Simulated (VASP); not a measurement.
# BeAg2F4 (I4/mmm) in VASP: single point with PBE

Aim: the single point of BeAg2F4 with PBE.

Program: VASP 6.6.1. These are calculated values, not measurements. Logs are shortened: lines on timing, memory, paths and dates and some standing lists are left out, and cuts for length are marked.

## Step 1: The cell of the first run

It takes space group I4/mmm (No. 139, tetragonal). The conventional cell has a = 3.479 Å, b = 3.479 Å, c = 12.773 Å, α = 90.00°, β = 90.00°, γ = 90.00°. Within 2.3 Å of Be (site symmetry 4/mmm) lie 4 F at 1.74 Å. Within 2.9 Å of Ag (site symmetry 4mm) lie 8 F at 2.21 to 2.53 Å. Within 2.3 Å of F (site symmetry mmm) lie 2 Be at 1.74 Å. F (site symmetry -4m2) has 4 Ag at 2.21 Å and 4 F at 2.46 Å within 2.9 Å.

## Step 2: Single point, PBE

INCAR reads:

```
SYSTEM = BeAg2F4
PREC = Accurate
ENCUT = 700
EDIFF = 1E-6
ISMEAR = 0
SIGMA = 0.1
LREAL = .FALSE.
LASPH = .TRUE.
NELM = 120
ALGO = Normal
ISIF = 2
LWAVE = .FALSE.
LCHARG = .FALSE.
GGA = PE
NBANDS = 43
GGA_COMPAT = .FALSE.
```

KPOINTS reads:

```
regular mesh
0
G
  8 8 8
  0 0 0
```

POSCAR reads:

```
BeAg2F4
1.0
   -1.7396008100      1.7396008100      6.3863069200
    1.7396008100     -1.7396008100      6.3863069200
    1.7396008100      1.7396008100     -6.3863069200
Be Ag F
1 2 4
Direct
    0.0000000000      0.0000000000      0.0000000000
    0.6437500000      0.6437500000      0.0000000000
    0.3562500000      0.3562500000      0.0000000000
    0.0000000000      0.5000000000      0.5000000000
    0.5000000000      0.0000000000      0.5000000000
    0.2500000000      0.7500000000      0.5000000000
    0.7500000000      0.2500000000      0.5000000000
```

Potentials or basis: VASP PAW PBE potentials, release 64 (Be, Ag_sv_GW, F).

Launch:

```console
> cat potpaw_PBE.64/Be/POTCAR potpaw_PBE.64/Ag_sv_GW/POTCAR potpaw_PBE.64/F/POTCAR > POTCAR
> mpirun -np 1 vasp_std > vasp.out
```

OUTCAR:

```text
SYSTEM = BeAg2F4
   PREC = Accurate
   ENCUT = 700
   EDIFF = 1E-6
   ISMEAR = 0
   LREAL = .FALSE.
   LASPH = .TRUE.
   NELM = 120
   ISIF = 2
   GGA = PE

 ion  position               nearest neighbor table
   1  0.000  0.000  0.000-   4 1.74   5 1.74   4 1.74   5 1.74
   2  0.644  0.644  0.000-   6 2.21   7 2.21   6 2.21   7 2.21
   3  0.356  0.356  0.000-   6 2.21   7 2.21   6 2.21   7 2.21
   4  0.000  0.500  0.500-   1 1.74   1 1.74
   5  0.500  0.000  0.500-   1 1.74   1 1.74
   6  0.250  0.750  0.500-   2 2.21   3 2.21   3 2.21   2 2.21
   7  0.750  0.250  0.500-   2 2.21   3 2.21   3 2.21   2 2.21

  LATTYP: Found a body centered tetragonal cell.
 ALAT       =     3.4792016200
 C/A-ratio  =     3.6711335631

  Lattice vectors:

 A1 = (  -1.7396008100,   1.7396008100,   6.3863069200)
 A2 = (   1.7396008100,  -1.7396008100,   6.3863069200)
 A3 = (   1.7396008100,   1.7396008100,  -6.3863069200)

Analysis of symmetry for initial positions (statically):
=====================================================================
 Subroutine PRICEL returns:
 Original cell was already a primitive cell.

 Routine SETGRP: Setting up the symmetry group for a
 body centered tetragonal supercell.

 Subroutine GETGRP returns: Found 16 space group operations
 (whereof 16 operations were pure point group operations)
 out of a pool of 16 trial point group operations.

The static configuration has the point symmetry D_4h.

Analysis of symmetry for dynamics (positions and initial velocities):
=====================================================================
 Subroutine PRICEL returns:
 Original cell was already a primitive cell.

 Routine SETGRP: Setting up the symmetry group for a
 body centered tetragonal supercell.

 Subroutine GETGRP returns: Found 16 space group operations
 (whereof 16 operations were pure point group operations)
 out of a pool of 16 trial point group operations.

The dynamic configuration has the point symmetry D_4h.

 Subroutine INISYM returns: Found 16 space group operations
 (whereof 16 operations are pure point group operations),
 and found     1 'primitive' translations

----------------------------------------------------------------------------------------

                                     Primitive cell

  volume of cell :      77.3052

  direct lattice vectors                    reciprocal lattice vectors
    -1.739600810  1.739600810  6.386306920     0.000000000  0.287422262  0.078292510
     1.739600810 -1.739600810  6.386306920     0.287422262  0.000000000  0.078292510
     1.739600810  1.739600810 -6.386306920     0.287422262  0.287422262  0.000000000

  length of vectors
     6.843780975  6.843780975  6.843780975     0.297894736  0.297894736  0.406476461

  position of ions in fractional coordinates (direct lattice)
     0.000000000  0.000000000  0.000000000
     0.643750000  0.643750000  0.000000000
     0.356250000  0.356250000  0.000000000
     0.000000000  0.500000000  0.500000000
     0.500000000  0.000000000  0.500000000
     0.250000000  0.750000000  0.500000000
     0.750000000  0.250000000  0.500000000

  ion indices of the primitive-cell ions
   primitive index   ion index
                 1           1
                 2           2
                 3           3
                 4           4
                 5           5
                 6           6
                 7           7

----------------------------------------------------------------------------------------

 KPOINTS: regular mesh

Automatic generation of k-mesh.
 Grid dimensions read from file:
 generate k-points for:    8    8    8

 Generating k-lattice:

  Cartesian coordinates                     Fractional coordinates (reciprocal lattice)
     0.000000000  0.035927783  0.009786564     0.125000000  0.000000000  0.000000000
     0.035927783  0.000000000  0.009786564     0.000000000  0.125000000  0.000000000
     0.035927783  0.035927783  0.000000000     0.000000000  0.000000000  0.125000000

  Length of vectors
     0.037236842  0.037236842  0.050809558

  Shift w.r.t. Gamma in fractional coordinates (k-lattice)
     0.000000000  0.000000000  0.000000000

 Subroutine IBZKPT returns following result:
 ===========================================

 Found     59 irreducible k-points:

 Following reciprocal coordinates:
            Coordinates               Weight
  0.000000  0.000000  0.000000      1.000000
  0.125000  0.000000 -0.000000      8.000000
  0.250000  0.000000 -0.000000      8.000000
  0.375000  0.000000 -0.000000      8.000000
  0.500000  0.000000 -0.000000      4.000000
  0.125000  0.125000 -0.000000      8.000000
[... 16 lines left out ...]
  0.250000  0.125000  0.125000     16.000000
  0.375000  0.125000  0.125000      8.000000
 [... further k-points ...]
   k-points           NKPTS =     59   k-points in BZ     NKDIM =     59   number of bands    NBANDS=     43
   number of dos      NEDOS =    301   number of ions     NIONS =      7
   total plane-waves  NPLWV = 216000
   dimension x,y,z NGX =    60 NGY =   60 NGZ =   60
   dimension x,y,z NGXF=   120 NGYF=  120 NGZF=  120
   ions per type =               1   2   4
   NGX,Y,Z   is equivalent  to a cutoff of  14.57, 14.57, 14.57 a.u.
   NGXF,Y,Z  is equivalent  to a cutoff of  29.15, 29.15, 29.15 a.u.
 SYSTEM =  BeAg2F4
   PREC   = accura    normal or accurate (medium, high low for compatibility)
   ISTART =      0    job   : 0-new  1-cont  2-samecut
   ICHARG =      2    charge: 1-file 2-atom 10-const
   ISPIN  =      1    spin polarized calculation?
   LNONCOLLINEAR =      F non collinear calculations
   LSORBIT =      F    spin-orbit coupling
   LASPH  =      T    aspherical Exc in radial PAW
   ENCUT  =  700.0 eV  51.45 Ry    7.17 a.u.  14.76 14.76 14.76*2*pi/ulx,y,z
   NELM   =    120;   NELMIN=  2; NELMDL= -5     # of ELM steps
   EDIFF  = 0.1E-05   stopping-criterion for ELM
   LREAL  =      F    real-space projection
   EDIFFG = 0.1E-04   stopping-criterion for IOM
   NSW    =      0    number of steps for IOM
   IBRION =     -1    ionic relax: 0-MD 1-quasi-New 2-CG
   NFREE  =      0    steps in history (QN), initial steepest desc. (CG)
   ISIF   =      2    stress and relaxation
   ISYM   =      2    0-nonsym 1-usesym 2-fastsym
   POTIM  = 0.5000    time-step for ionic-motion
   TEBEG  =    0.0;   TEEND  =   0.0 temperature during run
   PSTRESS=    0.0 pullay stress
   NELECT =      68.0000    total number of electrons
   NUPDOWN=      -1.0000    fix difference up-down
   EMIN   =  10.00;   EMAX   =-10.00  energy-range for DOS
   EFERMI =   0.00;   METHOD = LEGACY
   ISMEAR =     0;   SIGMA  =   0.10  broadening in eV -4-tet -1-fermi 0-gaus
   EFERMI_NEDOS =   21; number of points for ismear=-14 and -15
   IALGO  =     38    algorithm
   IMIX   =      4    mixing-type and parameters
     AMIX     =   0.40;   BMIX     =  1.00
     AMIX_MAG =   1.60;   BMIX_MAG =  1.00
  volume/ion in A,a.u.               =      11.04        74.53
  Fermi-wavevector in a.u.,A,eV,Ry     =   1.568585  2.964196 33.476589  2.460460
  Thomas-Fermi vector in A             =   2.670595
   LORBIT       =      0    0 simple, 1 ext, 2 COOP (PROOUT), +10 PAW based schemes
   GGA     = PE    functional components
   LHFCALC =     F    Hartree Fock is set to
   AEXX    =    0.0000 exact exchange contribution
   IVDW    =     0    specifies the selected vdW correction
   LEPSILON=     F    determine dielectric tensor
   LRPA    =     F    only Hartree local field effects (RPA)
 non-spin polarized calculation
 Gauss-broadening in eV      SIGMA  =   0.10
  energy-cutoff  :      700.00
  volume of cell :       77.31
 maximum number of plane-waves:      3300
   NGX = 29   NGY = 29   NGZ = 29

 number of electron      67.9999999 magnetization

 Free energy of the ion-electron system (eV)
  ---------------------------------------------------
  ext. energy  EPLUGINS =         0.00000000
  ---------------------------------------------------
  free energy    TOTEN  =       -20.89730141 eV

  energy without entropy =      -20.89360000  energy(sigma->0) =      -20.89545071

 E-fermi :   4.6382     XC(G=0): -11.2010

 val. band max:        4.5905071159   @ k =  -0.2500  -0.2500   0.2500
 cond. band min:       4.6396227911   @ k =  -0.3750  -0.3750   0.3750
 fundamental gap:      0.0491156752
 Fermi energy:         4.6382383852

 k-point     1 :       0.0000    0.0000    0.0000
  band No.  band energies     occupation
      1     -85.0969      2.00000
      2     -85.0966      2.00000
      3     -48.6477      2.00000
      4     -48.6477      2.00000
      5     -48.6462      2.00000
      6     -48.6462      2.00000
[... 35 lines left out ...]
     42      15.8558      0.00000
     43      15.8558      0.00000

 k-point     2 :       0.1250    0.0000   -0.0000
  band No.  band energies     occupation
      1     -85.0968      2.00000
      2     -85.0965      2.00000
      3     -48.6491      2.00000
      4     -48.6477      2.00000
      5     -48.6475      2.00000
      6     -48.6462      2.00000
[... 35 lines left out ...]
     42      16.0726      0.00000
     43      16.2109      0.00000

 k-point     3 :       0.2500    0.0000   -0.0000
  band No.  band energies     occupation
      1     -85.0967      2.00000
      2     -85.0965      2.00000
      3     -48.6524      2.00000
      4     -48.6515      2.00000
      5     -48.6472      2.00000
      6     -48.6461      2.00000
[... 35 lines left out ...]
     42      16.1780      0.00000
     43      16.6662      0.00000

 k-point     4 :       0.3750    0.0000   -0.0000
  band No.  band energies     occupation
      1     -85.0965      2.00000
      2     -85.0964      2.00000
      3     -48.6557      2.00000
      4     -48.6552      2.00000
      5     -48.6467      2.00000
      6     -48.6461      2.00000
[... 863 lines left out ...]
     42      15.5075      0.00000
     43      16.7641      0.00000

 k-point    23 :       0.2500    0.1250    0.1250
  band No.  band energies     occupation
      1     -85.0963      2.00000
      2     -85.0962      2.00000
      3     -48.6555      2.00000
      4     -48.6552      2.00000
      5     -48.6512      2.00000
      6     -48.6508      2.00000
[... 35 lines left out ...]
     42      14.8764      0.00000
     43      16.2362      0.00000

 k-point    24 :       0.3750    0.1250    0.1250
  band No.  band energies     occupation
      1     -85.0963      2.00000
      2     -85.0962      2.00000
      3     -48.6569      2.00000
      4     -48.6566      2.00000
      5     -48.6510      2.00000
      6     -48.6508      2.00000
[... 35 lines left out ...]
     42      14.5734      0.00000
     43      16.1354      0.00000

 [... further k-points ...]

------------------------ aborting loop because EDIFF is reached ----------------------------------------

  FORCE on cell =-STRESS in cart. coord.  units (eV):
  Direction    XX          YY          ZZ          XY          YZ          ZX
  --------------------------------------------------------------------------------------
  -------------------------------------------------------------------------------------
  Total        8.7107885      8.7107885     11.3087130      0.0000000     -0.0000000      0.0000000
  in kB      180.5340280    180.5340280    234.3768876      0.0000000     -0.0000000      0.0000000
  external PRESSURE =     198.4816479 kB  Pullay stress =       0.0000000 kB

 VOLUME and BASIS-vectors are now :
 -----------------------------------------------------------------------------
  energy-cutoff  :      700.00
  volume of cell :       77.31
      direct lattice vectors                 reciprocal lattice vectors
    -1.739600810  1.739600810  6.386306920     0.000000000  0.287422262  0.078292510
     1.739600810 -1.739600810  6.386306920     0.287422262  0.000000000  0.078292510
     1.739600810  1.739600810 -6.386306920     0.287422262  0.287422262  0.000000000

 POSITION                                       TOTAL-FORCE (eV/Angst)
 -----------------------------------------------------------------------------------
      0.00000      0.00000      0.00000         0.000000      0.000000     -0.000000
      0.00000      0.00000      8.22237         0.000000      0.000000     -0.071719
      0.00000      0.00000      4.55024        -0.000000     -0.000000      0.071719
      1.73960      0.00000      0.00000         0.000000      0.000000     -0.000000
      0.00000      1.73960      0.00000         0.000000      0.000000     -0.000000
      1.73960     -0.00000      3.19315         0.000000      0.000000     -0.000000
     -0.00000      1.73960      3.19315         0.000000      0.000000      0.000000
 -----------------------------------------------------------------------------------
    total drift:                               -0.000000     -0.000000      0.000000

  FREE ENERGIE OF THE ION-ELECTRON SYSTEM (eV)
  ---------------------------------------------------
  free  energy   TOTEN  =       -20.8973014122 eV

  energy  without entropy=      -20.8936000024  energy(sigma->0) =      -20.89545071
```

Run time: 11 min. Hardware: 1 thread of Intel Xeon 6975P-C (Granite Rapids), shared host; peak memory 0.64 GiB.

What came out:

```
Free energy            : -20.8973 eV
Pressure               : 19.8 GPa
Largest force          : 0.072 eV/Å
Band gap on the k mesh : zero (bands 34 and 35 overlap by 0.15 eV)
```

Forces on the atoms (eV/Å):
```
Be   0.000  0.000  0.000
Ag   0.000  0.000 -0.072
Ag   0.000  0.000  0.072
F    0.000  0.000  0.000
F    0.000  0.000  0.000
F    0.000  0.000  0.000
F    0.000  0.000  0.000
```

Stress tensor (GPa, compression positive):
```
18.05  0.00  0.00
 0.00 18.05  0.00
 0.00  0.00 23.44
```

Caveat: the stress differs along the axes, from 18 to 23 GPa; semilocal functionals underestimate gaps, and a narrow one can read as zero.

The gap in the log of VASP goes by the Fermi energy; the results here count the filled bands.